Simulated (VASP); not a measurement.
# KHgF2 (P6/mmm) in VASP: single point with PBE

Aim: the single point of KHgF2 with PBE.

Everything below comes from runs of VASP 6.6.1. Logs are shortened: lines on timing, memory, paths and dates and some standing lists are left out, and cuts for length are marked.

## (1) The cell of the first run

The structure is hexagonal, space group P6/mmm (No. 191). The conventional cell has a = 4.917 Å, b = 4.917 Å, c = 9.206 Å, α = 90.00°, β = 90.00°, γ = 120.00°. Within 3.1 Å of K (site symmetry 6/mmm) lie 2 F at 2.36 Å. Within 3.0 Å of Hg (site symmetry 6/mmm) lie 2 F at 2.25 Å. Within 3.0 Å of F (site symmetry 6mm) lie 1 Hg at 2.25 Å and 1 K at 2.36 Å.

## (2) Single point, PBE

File INCAR:

```
PREC = Accurate ; ENCUT = 520
EDIFF = 1E-6 ; ISMEAR = 0
SIGMA = 0.1 ; LREAL = False
LASPH = True ; NELM = 100
ALGO = Fast ; ISIF = 2
LWAVE = False ; LCHARG = False
GGA = PE ; NBANDS = 26
```

File KPOINTS:

```
Automatic mesh
0
Gamma
  12 12 6
```

File POSCAR:

```
KHgF2
1.0
    4.9173859598      0.0000000000      0.0000000000
   -2.4586929799      4.2585811614      0.0000000000
    0.0000000000      0.0000000000      9.2059955491
K Hg F
1 1 2
Direct
    0.0000000000      0.0000000000      0.5000000000
    0.0000000000      0.0000000000      0.0000000000
    0.0000000000      0.0000000000      0.2440488260
    0.0000000000      0.0000000000      0.7559511740
```

Potentials or basis: VASP PAW PBE potentials, release 64 (K_sv, Hg, F).

On the command line:

```sh
$ cat potpaw_PBE.64/K_sv/POTCAR potpaw_PBE.64/Hg/POTCAR potpaw_PBE.64/F/POTCAR > POTCAR
$ mpirun -np 1 vasp_std > vasp.out
```

OUTCAR:

```text
PREC = Accurate
   ENCUT = 520
   EDIFF = 1E-6
   ISMEAR = 0
   LREAL = False
   LASPH = True
   NELM = 100
   ISIF = 2
   GGA = PE

 ion  position               nearest neighbor table
   1  0.000  0.000  0.500-   3 2.36   4 2.36
   2  0.000  0.000  0.000-   3 2.25   4 2.25
   3  0.000  0.000  0.244-   2 2.25   1 2.36
   4  0.000  0.000  0.756-   2 2.25   1 2.36

  LATTYP: Found a hexagonal cell.
 ALAT       =     4.9173859598
 C/A-ratio  =     1.8721319873

  Lattice vectors:

 A1 = (   4.9173859598,   0.0000000000,   0.0000000000)
 A2 = (  -2.4586929799,   4.2585811614,   0.0000000000)
 A3 = (   0.0000000000,   0.0000000000,   9.2059955491)

Analysis of symmetry for initial positions (statically):
=====================================================================
 Subroutine PRICEL returns:
 Original cell was already a primitive cell.

 Routine SETGRP: Setting up the symmetry group for a
 hexagonal supercell.

 Subroutine GETGRP returns: Found 24 space group operations
 (whereof 24 operations were pure point group operations)
 out of a pool of 24 trial point group operations.

The static configuration has the point symmetry D_6h.

Analysis of symmetry for dynamics (positions and initial velocities):
=====================================================================
 Subroutine PRICEL returns:
 Original cell was already a primitive cell.

 Routine SETGRP: Setting up the symmetry group for a
 hexagonal supercell.

 Subroutine GETGRP returns: Found 24 space group operations
 (whereof 24 operations were pure point group operations)
 out of a pool of 24 trial point group operations.

The dynamic configuration has the point symmetry D_6h.

 Subroutine INISYM returns: Found 24 space group operations
 (whereof 24 operations are pure point group operations),
 and found     1 'primitive' translations

----------------------------------------------------------------------------------------

                                     Primitive cell

  volume of cell :     192.7836

  direct lattice vectors                    reciprocal lattice vectors
     4.917385960  0.000000000  0.000000000     0.203360080  0.117409997  0.000000000
    -2.458692980  4.258581161  0.000000000     0.000000000  0.234819993  0.000000000
     0.000000000  0.000000000  9.205995549     0.000000000  0.000000000  0.108624862

  length of vectors
     4.917385960  4.917385960  9.205995549     0.234819993  0.234819993  0.108624862

  position of ions in fractional coordinates (direct lattice)
     0.000000000  0.000000000  0.500000000
     0.000000000  0.000000000  0.000000000
     0.000000000  0.000000000  0.244048826
     0.000000000  0.000000000  0.755951174

  ion indices of the primitive-cell ions
   primitive index   ion index
                 1           1
                 2           2
                 3           3
                 4           4

----------------------------------------------------------------------------------------

 KPOINTS: Automatic mesh

Automatic generation of k-mesh.
 Grid dimensions read from file:
 generate k-points for:   12   12    6

 Generating k-lattice:

  Cartesian coordinates                     Fractional coordinates (reciprocal lattice)
     0.016946673  0.009784166  0.000000000     0.083333333  0.000000000  0.000000000
     0.000000000  0.019568333  0.000000000     0.000000000  0.083333333  0.000000000
     0.000000000  0.000000000  0.018104144     0.000000000  0.000000000  0.166666667

  Length of vectors
     0.019568333  0.019568333  0.018104144

  Shift w.r.t. Gamma in fractional coordinates (k-lattice)
     0.000000000  0.000000000  0.000000000

 Subroutine IBZKPT returns following result:
 ===========================================

 Found     76 irreducible k-points:

 Following reciprocal coordinates:
            Coordinates               Weight
  0.000000  0.000000  0.000000      1.000000
  0.083333  0.000000  0.000000      6.000000
  0.166667  0.000000  0.000000      6.000000
  0.250000  0.000000  0.000000      6.000000
  0.333333  0.000000  0.000000      6.000000
  0.416667  0.000000  0.000000      6.000000
[... 16 lines left out ...]
  0.250000  0.000000  0.166667     12.000000
  0.333333  0.000000  0.166667     12.000000
 [... further k-points ...]
   k-points           NKPTS =     76   k-points in BZ     NKDIM =     76   number of bands    NBANDS=     26
   number of dos      NEDOS =    301   number of ions     NIONS =      4
   total plane-waves  NPLWV = 112000
   dimension x,y,z NGX =    40 NGY =   40 NGZ =   70
   dimension x,y,z NGXF=    80 NGYF=   80 NGZF=  140
   ions per type =               1   1   2
   NGX,Y,Z   is equivalent  to a cutoff of  13.52, 13.52, 12.64 a.u.
   NGXF,Y,Z  is equivalent  to a cutoff of  27.05, 27.05, 25.28 a.u.
 SYSTEM =  unknown system
   PREC   = accura    normal or accurate (medium, high low for compatibility)
   ISTART =      0    job   : 0-new  1-cont  2-samecut
   ICHARG =      2    charge: 1-file 2-atom 10-const
   ISPIN  =      1    spin polarized calculation?
   LNONCOLLINEAR =      F non collinear calculations
   LSORBIT =      F    spin-orbit coupling
   LASPH  =      T    aspherical Exc in radial PAW
   ENCUT  =  520.0 eV  38.22 Ry    6.18 a.u.   9.14  9.14 17.12*2*pi/ulx,y,z
   NELM   =    100;   NELMIN=  2; NELMDL= -5     # of ELM steps
   EDIFF  = 0.1E-05   stopping-criterion for ELM
   LREAL  =      F    real-space projection
   EDIFFG = 0.1E-04   stopping-criterion for IOM
   NSW    =      0    number of steps for IOM
   IBRION =     -1    ionic relax: 0-MD 1-quasi-New 2-CG
   NFREE  =      0    steps in history (QN), initial steepest desc. (CG)
   ISIF   =      2    stress and relaxation
   ISYM   =      2    0-nonsym 1-usesym 2-fastsym
   POTIM  = 0.5000    time-step for ionic-motion
   TEBEG  =    0.0;   TEEND  =   0.0 temperature during run
   PSTRESS=    0.0 pullay stress
   NELECT =      35.0000    total number of electrons
   NUPDOWN=      -1.0000    fix difference up-down
   EMIN   =  10.00;   EMAX   =-10.00  energy-range for DOS
   EFERMI =   0.00;   METHOD = LEGACY
   ISMEAR =     0;   SIGMA  =   0.10  broadening in eV -4-tet -1-fermi 0-gaus
   EFERMI_NEDOS =   21; number of points for ismear=-14 and -15
   IALGO  =     68    algorithm
   IMIX   =      4    mixing-type and parameters
     AMIX     =   0.40;   BMIX     =  1.00
     AMIX_MAG =   1.60;   BMIX_MAG =  1.00
  volume/ion in A,a.u.               =      48.20       325.24
  Fermi-wavevector in a.u.,A,eV,Ry     =   0.926988  1.751754 11.691582  0.859307
  Thomas-Fermi vector in A             =   2.053010
   LORBIT       =      0    0 simple, 1 ext, 2 COOP (PROOUT), +10 PAW based schemes
   GGA     = PE    functional components
   LHFCALC =     F    Hartree Fock is set to
   AEXX    =    0.0000 exact exchange contribution
   IVDW    =     0    specifies the selected vdW correction
   LEPSILON=     F    determine dielectric tensor
   LRPA    =     F    only Hartree local field effects (RPA)
 non-spin polarized calculation
 RMM-DIIS sequential band-by-band and
 Gauss-broadening in eV      SIGMA  =   0.10
  energy-cutoff  :      520.00
  volume of cell :      192.78
 maximum number of plane-waves:      5226
 NGX is ok and might be reduce to    40
   NGX = 19   NGY = 19   NGZ = 35

 number of electron      35.0000001 magnetization

 Free energy of the ion-electron system (eV)
  ---------------------------------------------------
  ext. energy  EPLUGINS =         0.00000000
  ---------------------------------------------------
  free energy    TOTEN  =       -10.36942918 eV

  energy without entropy =      -10.35341603  energy(sigma->0) =      -10.36142261

 E-fermi :  -1.9615     XC(G=0):  -5.1639

 val. band max:       -1.9764523349   @ k =   0.1667   0.1667   0.5000
 cond. band min:      -1.9577764679   @ k =   0.3333   0.0000   0.3333
 fundamental gap:      0.0186758670
 Fermi energy:        -1.9614881699

 k-point     1 :       0.0000    0.0000    0.0000
  band No.  band energies     occupation
      1     -32.6085      2.00000
      2     -24.0664      2.00000
      3     -24.0498      2.00000
      4     -16.2097      2.00000
      5     -16.2097      2.00000
      6     -15.8310      2.00000
[... 18 lines left out ...]
     25       4.7287      0.00000
     26       5.7624      0.00000

 k-point     2 :       0.0833    0.0000    0.0000
  band No.  band energies     occupation
      1     -32.6084      2.00000
      2     -24.0664      2.00000
      3     -24.0496      2.00000
      4     -16.2117      2.00000
      5     -16.2102      2.00000
      6     -15.8308      2.00000
[... 18 lines left out ...]
     25       5.1212      0.00000
     26       5.3736      0.00000

 k-point     3 :       0.1667    0.0000    0.0000
  band No.  band energies     occupation
      1     -32.6082      2.00000
      2     -24.0661      2.00000
      3     -24.0495      2.00000
      4     -16.2174      2.00000
      5     -16.2116      2.00000
      6     -15.8303      2.00000
[... 18 lines left out ...]
     25       5.1170      0.00000
     26       5.4509      0.00000

 k-point     4 :       0.2500    0.0000    0.0000
  band No.  band energies     occupation
      1     -32.6079      2.00000
      2     -24.0658      2.00000
      3     -24.0491      2.00000
      4     -16.2250      2.00000
      5     -16.2135      2.00000
      6     -15.8295      2.00000
[... 18 lines left out ...]
     25       4.8710      0.00000
     26       5.6010      0.00000
[... 496 lines left out ...]
      1     -32.6082      2.00000
      2     -24.0884      2.00000
      3     -24.0269      2.00000
      4     -16.2174      2.00000
      5     -16.2116      2.00000
      6     -15.8330      2.00000
[... 18 lines left out ...]
     25       4.6750      0.00000
     26       5.4729      0.00000

 k-point    23 :       0.2500    0.0000    0.1667
  band No.  band energies     occupation
      1     -32.6079      2.00000
      2     -24.0881      2.00000
      3     -24.0266      2.00000
      4     -16.2250      2.00000
      5     -16.2135      2.00000
      6     -15.8322      2.00000
[... 18 lines left out ...]
     25       4.6694      0.00000
     26       5.3733      0.00000

 k-point    24 :       0.3333    0.0000    0.1667
  band No.  band energies     occupation
      1     -32.6076      2.00000
      2     -24.0878      2.00000
      3     -24.0263      2.00000
      4     -16.2326      2.00000
      5     -16.2154      2.00000
      6     -15.8315      2.00000
[... 18 lines left out ...]
     25       4.5502      0.00000
     26       5.2930      0.00000

 [... further k-points ...]

------------------------ aborting loop because EDIFF is reached ----------------------------------------

  FORCE on cell =-STRESS in cart. coord.  units (eV):
  Direction    XX          YY          ZZ          XY          YZ          ZX
  --------------------------------------------------------------------------------------
  -------------------------------------------------------------------------------------
  Total       -0.0438705     -0.0438705      0.3795932      0.0000000      0.0000000      0.0000000
  in kB       -0.3645974     -0.3645974      3.1547068      0.0000000      0.0000000      0.0000000
  external PRESSURE =       0.8085040 kB  Pullay stress =       0.0000000 kB

 VOLUME and BASIS-vectors are now :
 -----------------------------------------------------------------------------
  energy-cutoff  :      520.00
  volume of cell :      192.78
      direct lattice vectors                 reciprocal lattice vectors
     4.917385960  0.000000000  0.000000000     0.203360080  0.117409997  0.000000000
    -2.458692980  4.258581161  0.000000000     0.000000000  0.234819993  0.000000000
     0.000000000  0.000000000  9.205995549     0.000000000  0.000000000  0.108624862

 POSITION                                       TOTAL-FORCE (eV/Angst)
 -----------------------------------------------------------------------------------
      0.00000      0.00000      4.60300        -0.000000     -0.000000      0.000000
      0.00000      0.00000      0.00000        -0.000000     -0.000000      0.000000
      0.00000      0.00000      2.24671        -0.000000     -0.000000      0.039342
      0.00000      0.00000      6.95928         0.000000      0.000000     -0.039342
 -----------------------------------------------------------------------------------
    total drift:                               -0.000000     -0.000000      0.000000

  FREE ENERGIE OF THE ION-ELECTRON SYSTEM (eV)
  ---------------------------------------------------
  free  energy   TOTEN  =       -10.3694291835 eV

  energy  without entropy=      -10.3534160266  energy(sigma->0) =      -10.36142261
```

It took 10 min on 1 thread of Intel Xeon Platinum 8488C (Sapphire Rapids), shared host; peak memory 0.58 GiB.

Results:

| Property | Result |
| --- | --- |
| Free energy | -10.3694 eV |
| Pressure | 0.1 GPa |
| Largest force | 0.039 eV/Å |
| Band gap on the k mesh | zero (an odd number of electrons rules out a gap without spin polarisation) |

Forces in eV/Å, atoms in the order of the input:
```
K    0.000  0.000  0.000
Hg   0.000  0.000  0.000
F    0.000  0.000  0.039
F    0.000  0.000 -0.039
```

Caveat: spin-orbit coupling is left out, which moves the levels of the heavy elements; an odd number of electrons without spin polarisation forces a metal; a magnetic or distorted state may lie lower.
